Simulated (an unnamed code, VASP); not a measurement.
**One calculation of CdTe, two programs**

```
Cd Te
1.0
    -0.07955    3.26600    3.26600
     3.26600   -0.07955    3.26600
     3.26600    3.26600   -0.07955
Cd Te
1 1
Cartesian
  -0.0151 -0.0151 -0.0151
  1.6282 1.6282 1.6282
```

Change from the starting cell: epitaxial_111 strain +2.0%.

Alike in both runs: task single point; functional HSE06; k mesh 4 × 4 × 4; no spin polarisation.

|  | VASP | unnamed code |
| --- | --- | --- |
| version | VASP 6.6.1 | unnamed code |
| potentials or method | VASP PAW PBE potentials, release 64 (Cd, Te) | plane waves, PAW |
| plane-wave cutoff (eV) | 520 | 420 |
| occupations | gaussian, width 0.01 eV | fixed |
| valence electrons in the cell | 18 | 36 |

VASP gave:

* gap on the k mesh at the Fermi level (eV): 1.25
* pressure (GPa): -0.7
* traceless stress, the component that is largest in VASP (GPa): 0.46
* rms of the force components (eV/Å): 0.006

Task: What did the unnamed code give for the same quantities?

Result: gap on the k mesh at the Fermi level (eV): 1.33; pressure (GPa): -0.7; traceless stress, the component that is largest in VASP (GPa): 0.46; rms of the force components (eV/Å): 0.006.

Atom by atom the forces differ by 0.000 eV/Å (rms over components). VASP's potentials hold 18 valence electrons a cell and the unnamed code's 36, so a difference there can come from the potentials and not from the codes. The unnamed code's warnings: stress exchange threshold loose, stress scf threshold loose.

Neither program's run includes spin-orbit coupling.

How long it took:

|  | VASP | unnamed code |
| --- | --- | --- |
| wall time | not given | 16 s |
| run on | 1 core | 2 threads |
| processor | AMD EPYC 9R45 (Zen 5) | AMD EPYC 7R13 (Zen 3) |
| GPUs | none | 1 NVIDIA H100 GPU |
| launch command | `mpirun -np 1 vasp_std > vasp.out` | not recorded |

Each time is that of a single run on a host shared with other jobs, which can slow it. A run may also have computed things that aren't shown. The unnamed code was a development build.
